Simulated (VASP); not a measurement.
Write the native input for VASP 6.6.1 that does the following.

| Item | Value |
| --- | --- |
| Task | single point |
| Functional | PBEsol |
| Potentials or basis | VASP PAW PBE potentials, release 64 (Li_sv, Nb_sv, O) |
| Cutoff | 750 eV |
| k mesh | 6 × 6 × 6 |
| Occupations | gaussian, width 0.02 eV |
| Spin | no spin polarisation |
| Dipole correction | no |
| Further INCAR settings | ALGO = Normal; EDIFF = 1e-06; NBANDS = 45 |

The structure of LiNbO3 lies in POSCAR:

```
LiNbO3
1.0
    2.5670908801      1.4821106090      4.6088339257
   -2.5670908801      1.4821106090      4.6088339257
    0.0000000000     -2.9642212230      4.6088339241
Li Nb O
2 2 6
Direct
    0.7182426316      0.7182426316      0.7182426316
    0.2182426316      0.2182426316      0.2182426316
    1.0006054842      1.0006054842      1.0006054842
    0.5006054842      0.5006054842      0.5006054842
    0.2804831997      0.6390242230      0.8898294614
    0.6390242230      0.8898294614      0.2804831997
    0.8898294614      0.2804831997      0.6390242230
    0.3898294614      0.1390242230      0.7804831997
    0.7804831997      0.3898294614      0.1390242230
    0.1390242230      0.7804831997      0.3898294614
```

One way to write it, as run:

INCAR

```
SYSTEM = LiNbO3
PREC = Accurate ; ENCUT = 750
EDIFF = 1E-6 ; ISMEAR = 0
SIGMA = 0.02 ; LREAL = .FALSE.
LASPH = .TRUE. ; NELM = 120
ALGO = Normal ; ISIF = 2
LWAVE = .FALSE. ; LCHARG = .FALSE.
GGA = PS ; NBANDS = 45
GGA_COMPAT = .FALSE.
```

KPOINTS

```
Automatic mesh
0
G
  6 6 6
  0 0 0
```

Potentials or basis: VASP PAW PBE potentials, release 64 (Li_sv, Nb_sv, O).

The run is started by

```console
$ cat potpaw_PBE.64/Li_sv/POTCAR potpaw_PBE.64/Nb_sv/POTCAR potpaw_PBE.64/O/POTCAR > POTCAR
$ mpirun -np 1 vasp_std > vasp.out
```

Results of the run:

* Pressure: -0.4 GPa
* Largest force: 0.044 eV/Å
* Band gap on the k mesh: 3.52 eV (least direct gap 3.53 eV)

Caveat: the PAW data sets were made with another functional, which shifts forces and pressure a little.

Wall time 7 min on 1 thread of Oxide Virtual Turin-like Processor, with other jobs on the host, peak memory 0.42 GiB.
